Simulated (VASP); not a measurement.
**AcS2: single point with r2SCAN**

The system is AcS2.

```
Ac S
1.0
     0.00000    3.52814    3.52814
     3.52814    0.00000    3.52814
     3.52814    3.52814    0.00000
Ac S
1 2
Direct
  0.00000 0.00000 0.00000
  0.25000 0.25000 0.25000
  0.75000 0.75000 0.75000
```

```yaml
Program: VASP 6.6.1
Task: single point
Functional: r2SCAN
Potentials_or_basis: VASP PAW PBE potentials, release 64 (Ac, S)
Cutoff: 520 eV
k_mesh: 8 × 8 × 8
Occupations: gaussian, width 0.05 eV
Spin: no spin polarisation
Dipole_correction: no
Further_INCAR_settings: ALGO = Normal; EDIFF = 1e-07; NBANDS = 18
```

```
Pressure               : -0.1 GPa
Band gap on the k mesh : zero (an odd number of electrons rules out a gap without spin polarisation)
```

Levels at points of the mesh, in eV from the Fermi level:
```tsv
k point	band 8	band 9	band 10	band 11	band 12	band 13	band 14	band 15
(0.00, 0.00, 0.00)	-2.76	-2.76	0.05	0.05	0.05	4.17	4.17	5.34
(0.50, 0.00, 0.00)	-2.06	-1.45	-1.15	-0.69	-0.69	4.98	4.98	5.64
(0.50, 0.50, 0.00)	-1.56	-1.56	-0.30	-0.30	0.30	3.89	6.11	6.15
```

Wall time 100 s on 1 thread of Intel(R) Xeon(R) 6975P-C (Granite Rapids) (shared host), peak memory 0.29 GiB.

Caveat: the PAW data sets were made with another functional, which shifts forces and pressure a little; spin-orbit coupling is left out, which moves the levels of the heavy elements; an odd number of electrons without spin polarisation forces a metal; a magnetic or distorted state may lie lower.
